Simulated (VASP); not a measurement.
A run of VASP 6.6.1 is set up as follows.

The input INCAR:

```
SYSTEM = AlN
  PREC = Accurate
  ENCUT = 600
  EDIFF = 1E-6
  ISMEAR = 0
  SIGMA = 0.02
  LREAL = .FALSE.
  LASPH = .TRUE.
  NELM = 120
  ALGO = Normal
  ISIF = 2
  LWAVE = .FALSE.
  LCHARG = .FALSE.
  NBANDS = 16
  GGA_COMPAT = .FALSE.
```

The input KPOINTS:

```
Automatic mesh
0
G
  9 9 6
  0 0 0
```

The input POSCAR:

```
AlN
1.0
    3.0886284218      0.0000000000      0.0000000000
   -1.5443142109      2.6748306761      0.0000000000
    0.0000000000      0.0000000000      4.9431609108
Al N
2 2
Direct
    0.3333333333      0.6666666667     -0.0024903995
    0.6666666667      0.3333333333      0.4975096005
    0.3333333333      0.6666666667      0.3794903995
    0.6666666667      0.3333333333      0.8794903995
```

Potentials or basis: VASP PAW LDA potentials, release 64 (Al, N).

The run is started by

```sh
$ cat potpaw_LDA.64/Al/POTCAR potpaw_LDA.64/N/POTCAR > POTCAR
$ mpirun -np 1 vasp_std > vasp.out
```

**Question.** Predict the pressure.

**Answer.** 0.5 GPa.

**Question.** Predict the band gap on the k mesh.

**Answer.** 4.42 eV.

A k mesh can miss the band edges.

Run time: the LDA single point behind this (4 atoms in its input) needed 28 s of wall time on one MPI rank of Intel Xeon (Emerald Rapids). The host was shared, so the time is rough.
